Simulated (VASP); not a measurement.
# Ti4HO2 in VASP: a series of runs

Runs on Ti4HO2. Level: PBE. Tasks: single point.

All numbers are computed with VASP 6.6.1; they aren't measurements. Logs are shortened: lines on timing, memory, paths and dates and some standing lists are left out, and cuts for length are marked.

## (1) The cell of the first run

The cell holds a slab with vacuum, 7 atoms: a = 2.979 Å, b = 2.979 Å, c = 24.328 Å, α = 90.00°, β = 90.00°, γ = 120.00°.

## (2) Single point, PBE, collinear spin

File INCAR:

```
PREC = Accurate
ENCUT = 520
EDIFF = 1E-6
ISMEAR = 0
SIGMA = 0.1
LREAL = F
LASPH = T
NELM = 200
ALGO = Normal
ISIF = 2
LWAVE = F
LCHARG = F
ISPIN = 2
MAGMOM = 0 0 0 0 0 0 1
LORBIT = 11
LMAXMIX = 4
LDIPOL = T
IDIPOL = 3
DIPOL = 0.5 0.5 0.347
GGA = PE
NBANDS = 44
GGA_COMPAT = F
NELMDL = -8
```

File KPOINTS:

```
Automatic mesh
0
Gamma
  9 9 1
```

File POSCAR:

```
Ti4HO2
1.0
    2.9790013127      0.0000000000      0.0000000000
   -1.4895006564      2.5798908147      0.0000000000
    0.0000000000      0.0000000000     24.3283307258
Ti O H
4 2 1
Direct
    0.3333333333      0.6666666667      0.1644173637
    0.6666666667      0.3333333333      0.2695543123
    0.3333333333      0.6666666667      0.3629877671
    0.6666666667      0.3333333333      0.4656435681
    0.0000000000      0.0000000000      0.2169858379
    0.0000000000      0.0000000000      0.4136432573
    0.6666666667      0.3333333333      0.5334657306
```

Potentials or basis: VASP PAW PBE potentials, release 64 (Ti_sv, O, H).

The run is started by

```console
cat potpaw_PBE.64/Ti_sv/POTCAR potpaw_PBE.64/O/POTCAR potpaw_PBE.64/H/POTCAR > POTCAR
mpirun -np 1 vasp_std > vasp.out
```

OUTCAR:

```text
PREC = Accurate
   ENCUT = 520
   EDIFF = 1E-6
   ISMEAR = 0
   LREAL = F
   LASPH = T
   NELM = 200
   ISIF = 2
   ISPIN = 2
   LORBIT = 11
   GGA = PE
   NELMDL = -8

 ion  position               nearest neighbor table
   1  0.333  0.667  0.164-   5 2.14   5 2.14   5 2.14
   2  0.667  0.333  0.270-   5 2.14   5 2.14   5 2.14   3 2.85   3 2.85   3 2.85
   3  0.333  0.667  0.363-   6 2.12   6 2.12   6 2.12   2 2.85   2 2.85   2 2.85
   4  0.667  0.333  0.466-   7 1.65   6 2.14   6 2.14   6 2.14
   5  0.000  0.000  0.217-   1 2.14   1 2.14   1 2.14   2 2.14   2 2.14   2 2.14
   6  0.000  0.000  0.414-   3 2.12   3 2.12   3 2.12   4 2.14   4 2.14   4 2.14
   7  0.667  0.333  0.533-   4 1.65

  LATTYP: Found a hexagonal cell.
 ALAT       =     2.9790013127
 C/A-ratio  =     8.1666062456

  Lattice vectors:

 A1 = (   2.9790013127,   0.0000000000,   0.0000000000)
 A2 = (  -1.4895006564,   2.5798908147,   0.0000000000)
 A3 = (   0.0000000000,   0.0000000000,  24.3283307258)

Analysis of symmetry for initial positions (statically):
=====================================================================
 Subroutine PRICEL returns:
 Original cell was already a primitive cell.

 Routine SETGRP: Setting up the symmetry group for a
 hexagonal supercell.

 Subroutine GETGRP returns: Found  6 space group operations
 (whereof  6 operations were pure point group operations)
 out of a pool of 24 trial point group operations.

The static configuration has the point symmetry C_3v.

Analysis of symmetry for dynamics (positions and initial velocities):
=====================================================================
 Subroutine PRICEL returns:
 Original cell was already a primitive cell.

 Routine SETGRP: Setting up the symmetry group for a
 hexagonal supercell.

 Subroutine GETGRP returns: Found  6 space group operations
 (whereof  6 operations were pure point group operations)
 out of a pool of 24 trial point group operations.

The dynamic configuration has the point symmetry C_3v.

Analysis of structural, dynamic, and magnetic symmetry:
=====================================================================
 Subroutine PRICEL returns:
 Original cell was already a primitive cell.

 Routine SETGRP: Setting up the symmetry group for a
 hexagonal supercell.

 Subroutine GETGRP returns: Found  6 space group operations
 (whereof  6 operations were pure point group operations)
 out of a pool of 24 trial point group operations.
[... 145 lines left out ...]
  ext. energy  EPLUGINS =         0.00000000
  ---------------------------------------------------
  free energy    TOTEN  =       -52.29855289 eV

  energy without entropy =      -52.25826983  energy(sigma->0) =      -52.27841136

 E-fermi :   0.5641     XC(G=0):  -5.8099

 val. band max:        0.5446774266   @ k =   0.3333   0.3333   0.0000
 cond. band min:       0.5772157515   @ k =   0.2222   0.0000   0.0000
 fundamental gap:      0.0325383249
 Fermi energy:         0.5641010638

 spin component 1

 k-point     1 :       0.0000    0.0000    0.0000
  band No.  band energies     occupation
      1     -56.8263      1.00000
      2     -56.6783      1.00000
      3     -56.6462      1.00000
      4     -56.5811      1.00000
      5     -33.3628      1.00000
      6     -33.1600      1.00000
[... 529 lines left out ...]
     41       3.2510      0.00000
     42       3.2739      0.00000
 Fermi energy:         0.5641010638

 spin component 2

 k-point     1 :       0.0000    0.0000    0.0000
  band No.  band energies     occupation
      1     -56.8285      1.00000
      2     -56.6571      1.00000
      3     -56.6015      1.00000
      4     -56.5676      1.00000
      5     -33.3625      1.00000
      6     -33.1390      1.00000
[... 529 lines left out ...]
     41       3.2712      0.00000
     42       3.2964      0.00000
 [bands above 42 left out]

------------------------ aborting loop because EDIFF is reached ----------------------------------------

 vacuum level on the upper side and lower side of the slab       (xc-potential included)         0.913        -1.032

  FORCE on cell =-STRESS in cart. coord.  units (eV):
  Direction    XX          YY          ZZ          XY          YZ          ZX
  --------------------------------------------------------------------------------------
  -------------------------------------------------------------------------------------
  Total       -0.5327236     -0.5327236      1.2878193      0.0000000      0.0000000      0.0000000
  in kB       -4.5648673     -4.5648673     11.0352243      0.0000000      0.0000000      0.0000000
  external PRESSURE =       0.6351632 kB  Pullay stress =       0.0000000 kB

 VOLUME and BASIS-vectors are now :
 -----------------------------------------------------------------------------
  energy-cutoff  :      520.00
  volume of cell :      186.98
      direct lattice vectors                 reciprocal lattice vectors
     2.979001313  0.000000000  0.000000000     0.335682967  0.193806651  0.000000000
    -1.489500656  2.579890815  0.000000000     0.000000000  0.387613303  0.000000000
     0.000000000  0.000000000 24.328330726     0.000000000  0.000000000  0.041104341

 POSITION                                       TOTAL-FORCE (eV/Angst)
 -----------------------------------------------------------------------------------
     -0.00000      1.71993      4.00000        -0.000000      0.000000      0.159157
      1.48950      0.85996      6.55781         0.000000      0.000000     -0.319066
     -0.00000      1.71993      8.83089         0.000000     -0.000000     -0.323384
      1.48950      0.85996     11.32833        -0.000000     -0.000000     -0.321888
      0.00000      0.00000      5.27890        -0.000000     -0.000000      0.178070
      0.00000      0.00000     10.06325        -0.000000     -0.000000     -0.084275
      1.48950      0.85996     12.97833        -0.000000     -0.000000      0.711386
 -----------------------------------------------------------------------------------
    total drift:                               -0.000000     -0.000000     -0.000292

  FREE ENERGIE OF THE ION-ELECTRON SYSTEM (eV)
  ---------------------------------------------------
  free  energy   TOTEN  =       -52.2985528927 eV

  energy  without entropy=      -52.2582698286  energy(sigma->0) =      -52.27841136

 vacuum level on the upper side and lower side of the slab         7.262         5.213

 total charge

# of ion       s       p       d       tot
------------------------------------------
    1        2.176   6.111   1.901  10.189
    2        2.197   6.159   1.902  10.259
    3        2.197   6.168   1.917  10.282
    4        2.210   6.142   1.973  10.325
    5        1.558   3.479   0.000   5.037
    6        1.557   3.501   0.000   5.058
    7        0.536   0.009   0.000   0.544
--------------------------------------------------
tot         12.431  31.569   7.694  51.693

 magnetization (x)

# of ion       s       p       d       tot
------------------------------------------
    1        0.000   0.000  -0.003  -0.002
    2       -0.000   0.000   0.006   0.006
    3        0.000  -0.000   0.003   0.003
    4        0.002   0.003   0.071   0.076
    5        0.000   0.000   0.000   0.000
    6       -0.000   0.000   0.000   0.000
    7       -0.002   0.000   0.000  -0.001
--------------------------------------------------
tot          0.000   0.004   0.078   0.082
```

stdout:

```text
POSCAR found type information on POSCAR TiO H
 POSCAR found :  3 types and       7 ions
 scaLAPACK will be used
 LDA part: xc-table for (Slater+PW92), standard interpolation
 POSCAR, INCAR and KPOINTS ok, starting setup
 FFT: planning ... GRIDC
 FFT: planning ... GRID_SOFT
 FFT: planning ... GRID
 WAVECAR not read
 entering main loop
```

It took 24 min on 1 thread of Intel Xeon 8259CL, shared host; peak memory 0.5 GiB.

Results:

```yaml
Free_energy: -52.2986 eV
Largest_force: 0.711 eV/Å
Net_moment: 0.11 μB per cell
Site_moments: Ti -0.00, +0.01, +0.00, +0.08; O +0.00; H -0.00 μB
Valence_electrons_inside_the_program's_atomic_spheres: Ti 10.19, 10.26, 10.28, 10.32; O 5.04, 5.06; H 0.54
```

Forces on the atoms (eV/Å):
```
Ti   0.000  0.000  0.159
Ti   0.000  0.000 -0.319
Ti   0.000  0.000 -0.323
Ti   0.000  0.000 -0.322
O    0.000  0.000  0.178
O    0.000  0.000 -0.084
H    0.000  0.000  0.711
```

Levels at points of the mesh, in eV from the Fermi level:
Spin up:
```csv
k point,band 27,band 28,band 29,band 30,band 31,band 32,band 33,band 34
"(0.00, 0.00, 0.00)",-1.75,-0.89,-0.32,0.19,0.21,0.21,0.47,0.47
```
Spin down:
| k point | band 28 | band 29 | band 30 | band 31 | band 32 | band 33 |
| --- | --- | --- | --- | --- | --- | --- |
| (0.00, 0.00, 0.00) | -0.86 | -0.30 | 0.20 | 0.24 | 0.24 | 0.49 |

## (3) Single point, PBE, collinear spin

Edit INCAR of step 2 so:

```diff
@@ -18,3 +18,3 @@
 IDIPOL = 3
-DIPOL = 0.5 0.5 0.347
+DIPOL = 0.5 0.5 0.351
 GGA = PE
```

File KPOINTS:

```
regular mesh
0
Gamma
  9 9 1
```

Edit POSCAR of step 2 so:

```diff
@@ -14,2 +14,2 @@
     0.0000000000      0.0000000000      0.4136432573
-    0.6666666667      0.3333333333      0.5334657306
+    0.6666666667      0.3333333333      0.5671712902
```

Potentials or basis: VASP PAW PBE potentials, release 64 (Ti_sv, O, H).

The run is started by

```console
cat potpaw_PBE.64/Ti_sv/POTCAR potpaw_PBE.64/O/POTCAR potpaw_PBE.64/H/POTCAR > POTCAR
mpirun -np 1 vasp_std > vasp.out
```

OUTCAR:

```text
PREC = Accurate
   ENCUT = 520
   EDIFF = 1E-6
   ISMEAR = 0
   LREAL = F
   LASPH = T
   NELM = 200
   ISIF = 2
   ISPIN = 2
   LORBIT = 11
   GGA = PE
   NELMDL = -8

 ion  position               nearest neighbor table
   1  0.333  0.667  0.164-   5 2.14   5 2.14   5 2.14
   2  0.667  0.333  0.270-   5 2.14   5 2.14   5 2.14   3 2.85   3 2.85   3 2.85
   3  0.333  0.667  0.363-   6 2.12   6 2.12   6 2.12   2 2.85   2 2.85   2 2.85
   4  0.667  0.333  0.466-   6 2.14   6 2.14   6 2.14
   5  0.000  0.000  0.217-   1 2.14   1 2.14   1 2.14   2 2.14   2 2.14   2 2.14
   6  0.000  0.000  0.414-   3 2.12   3 2.12   3 2.12   4 2.14   4 2.14   4 2.14
   7  0.667  0.333  0.567-

  LATTYP: Found a hexagonal cell.
 ALAT       =     2.9790013127
 C/A-ratio  =     8.1666062456

  Lattice vectors:

 A1 = (   2.9790013127,   0.0000000000,   0.0000000000)
 A2 = (  -1.4895006564,   2.5798908147,   0.0000000000)
 A3 = (   0.0000000000,   0.0000000000,  24.3283307258)

Analysis of symmetry for initial positions (statically):
=====================================================================
 Subroutine PRICEL returns:
 Original cell was already a primitive cell.

 Routine SETGRP: Setting up the symmetry group for a
 hexagonal supercell.

 Subroutine GETGRP returns: Found  6 space group operations
 (whereof  6 operations were pure point group operations)
 out of a pool of 24 trial point group operations.

The static configuration has the point symmetry C_3v.

Analysis of symmetry for dynamics (positions and initial velocities):
=====================================================================
 Subroutine PRICEL returns:
 Original cell was already a primitive cell.

 Routine SETGRP: Setting up the symmetry group for a
 hexagonal supercell.

 Subroutine GETGRP returns: Found  6 space group operations
 (whereof  6 operations were pure point group operations)
 out of a pool of 24 trial point group operations.

The dynamic configuration has the point symmetry C_3v.

Analysis of structural, dynamic, and magnetic symmetry:
=====================================================================
 Subroutine PRICEL returns:
 Original cell was already a primitive cell.

 Routine SETGRP: Setting up the symmetry group for a
 hexagonal supercell.

 Subroutine GETGRP returns: Found  6 space group operations
 (whereof  6 operations were pure point group operations)
 out of a pool of 24 trial point group operations.

The overall configuration has the point symmetry C_3v.

 Subroutine INISYM returns: Found  6 space group operations
 (whereof  6 operations are pure point group operations),
 and found     1 'primitive' translations

----------------------------------------------------------------------------------------

                                     Primitive cell

  volume of cell :     186.9753

  direct lattice vectors                    reciprocal lattice vectors
[... 95 lines left out ...]
   NELECT =      61.0000    total number of electrons
   NUPDOWN=      -1.0000    fix difference up-down
   EMIN   =  10.00;   EMAX   =-10.00  energy-range for DOS
   EFERMI =   0.00;   METHOD = LEGACY
   ISMEAR =     0;   SIGMA  =   0.10  broadening in eV -4-tet -1-fermi 0-gaus
   EFERMI_NEDOS =   21; number of points for ismear=-14 and -15
   IALGO  =     38    algorithm
   IMIX   =      4    mixing-type and parameters
     AMIX     =   0.40;   BMIX     =  1.00
     AMIX_MAG =   1.60;   BMIX_MAG =  1.00
  volume/ion in A,a.u.               =      26.71       180.25
  Fermi-wavevector in a.u.,A,eV,Ry     =   1.126998  2.129718 17.281108  1.270126
  Thomas-Fermi vector in A             =   2.263683
   LORBIT       =     11    0 simple, 1 ext, 2 COOP (PROOUT), +10 PAW based schemes
   GGA     = PE    functional components
   LHFCALC =     F    Hartree Fock is set to
   AEXX    =    0.0000 exact exchange contribution
   IVDW    =     0    specifies the selected vdW correction
   LEPSILON=     F    determine dielectric tensor
   LRPA    =     F    only Hartree local field effects (RPA)
 spin polarized calculation
 Gauss-broadening in eV      SIGMA  =   0.10
  energy-cutoff  :      520.00
  volume of cell :      186.98
 maximum number of plane-waves:      5107
 NGX is ok and might be reduce to    24
   NGX = 11   NGY = 11   NGZ = 91

 dipolmoment           0.000000      0.000000     -0.045340 electrons x Angstroem

 number of electron      61.0000013 magnetization       0.0730438

 number of electron      61.0000013 magnetization      -0.3982802

 dipolmoment           0.000000      0.000000      0.055491 electrons x Angstroem

 Free energy of the ion-electron system (eV)
  ---------------------------------------------------
  ext. energy  EPLUGINS =         0.00000000
  ---------------------------------------------------
  free energy    TOTEN  =       -51.25347717 eV

  energy without entropy =      -51.21428389  energy(sigma->0) =      -51.23388053

 E-fermi :   0.8405     XC(G=0):  -5.9772

 val. band max:        0.8328163001   @ k =   0.3333   0.2222   0.0000
 cond. band min:       0.8423187571   @ k =   0.3333   0.1111   0.0000
 fundamental gap:      0.0095024571
 Fermi energy:         0.8404938873

 spin component 1

 k-point     1 :       0.0000    0.0000    0.0000
  band No.  band energies     occupation
      1     -56.5497      1.00000
      2     -56.3822      1.00000
      3     -56.3181      1.00000
      4     -56.2905      1.00000
      5     -33.0790      1.00000
      6     -32.9101      1.00000
[... 529 lines left out ...]
     41       3.5315      0.00000
     42       3.5716      0.00000
 Fermi energy:         0.8404938873

 spin component 2

 k-point     1 :       0.0000    0.0000    0.0000
  band No.  band energies     occupation
      1     -56.8252      1.00000
      2     -56.5460      1.00000
      3     -56.3905      1.00000
      4     -56.3181      1.00000
      5     -33.2733      1.00000
      6     -33.0770      1.00000
[... 529 lines left out ...]
     41       3.4365      0.00000
     42       3.4550      0.00000
 [bands above 42 left out]

------------------------ aborting loop because EDIFF is reached ----------------------------------------

 vacuum level on the upper side and lower side of the slab       (xc-potential included)         0.640        -0.639

  FORCE on cell =-STRESS in cart. coord.  units (eV):
  Direction    XX          YY          ZZ          XY          YZ          ZX
  --------------------------------------------------------------------------------------
  -------------------------------------------------------------------------------------
  Total       -1.6712989     -1.6712989     -3.4590833      0.0000000      0.0000000      0.0000000
  in kB      -14.3212317    -14.3212317    -29.6406193      0.0000000      0.0000000      0.0000000
  external PRESSURE =     -19.4276942 kB  Pullay stress =       0.0000000 kB

 VOLUME and BASIS-vectors are now :
 -----------------------------------------------------------------------------
  energy-cutoff  :      520.00
  volume of cell :      186.98
      direct lattice vectors                 reciprocal lattice vectors
     2.979001313  0.000000000  0.000000000     0.335682967  0.193806651  0.000000000
    -1.489500656  2.579890815  0.000000000     0.000000000  0.387613303  0.000000000
     0.000000000  0.000000000 24.328330726     0.000000000  0.000000000  0.041104341

 POSITION                                       TOTAL-FORCE (eV/Angst)
 -----------------------------------------------------------------------------------
     -0.00000      1.71993      4.00000         0.000000     -0.000000      0.140555
      1.48950      0.85996      6.55781         0.000000     -0.000000     -0.293048
     -0.00000      1.71993      8.83089         0.000000     -0.000000     -0.280418
      1.48950      0.85996     11.32833        -0.000000      0.000000      1.548901
      0.00000      0.00000      5.27890        -0.000000      0.000000      0.173986
      0.00000      0.00000     10.06325        -0.000000      0.000000      0.056673
      1.48950      0.85996     13.79833        -0.000000      0.000000     -1.346650
 -----------------------------------------------------------------------------------
    total drift:                               -0.000000      0.000000     -0.000019

  FREE ENERGIE OF THE ION-ELECTRON SYSTEM (eV)
  ---------------------------------------------------
  free  energy   TOTEN  =       -51.2534771699 eV

  energy  without entropy=      -51.2142838864  energy(sigma->0) =      -51.23388053

 vacuum level on the upper side and lower side of the slab         6.880         5.561

 total charge

# of ion       s       p       d       tot
------------------------------------------
    1        2.177   6.110   1.902  10.189
    2        2.196   6.159   1.904  10.259
    3        2.197   6.167   1.920  10.284
    4        2.157   6.109   1.940  10.206
    5        1.558   3.479   0.000   5.037
    6        1.557   3.495   0.000   5.052
    7        0.381   0.001   0.000   0.382
--------------------------------------------------
tot         12.223  31.521   7.665  51.409

 magnetization (x)

# of ion       s       p       d       tot
------------------------------------------
    1        0.000   0.002   0.003   0.005
    2        0.000  -0.000  -0.028  -0.028
    3       -0.000   0.000  -0.008  -0.008
    4       -0.017  -0.032  -0.497  -0.545
    5        0.000  -0.002   0.000  -0.002
    6       -0.001  -0.005   0.000  -0.005
    7        0.205  -0.000   0.000   0.204
--------------------------------------------------
tot          0.187  -0.037  -0.529  -0.379
```

It took 22 min on 1 thread of Intel Xeon 8259CL, shared host; peak memory 0.5 GiB.

What came out:

| Property | Result |
| --- | --- |
| Free energy | -51.2535 eV |
| Largest force | 1.549 eV/Å |
| Net moment | -0.40 μB per cell |
| Site moments | Ti +0.01, -0.03, -0.01, -0.55; O -0.00, -0.01; H +0.20 μB |
| Valence electrons inside the program's atomic spheres | Ti 10.19, 10.26, 10.28, 10.21; O 5.04, 5.05; H 0.38 |

Forces on the atoms (eV/Å):
```
Ti   0.000  0.000  0.141
Ti   0.000  0.000 -0.293
Ti   0.000  0.000 -0.280
Ti   0.000  0.000  1.549
O    0.000  0.000  0.174
O    0.000  0.000  0.057
H    0.000  0.000 -1.347
```
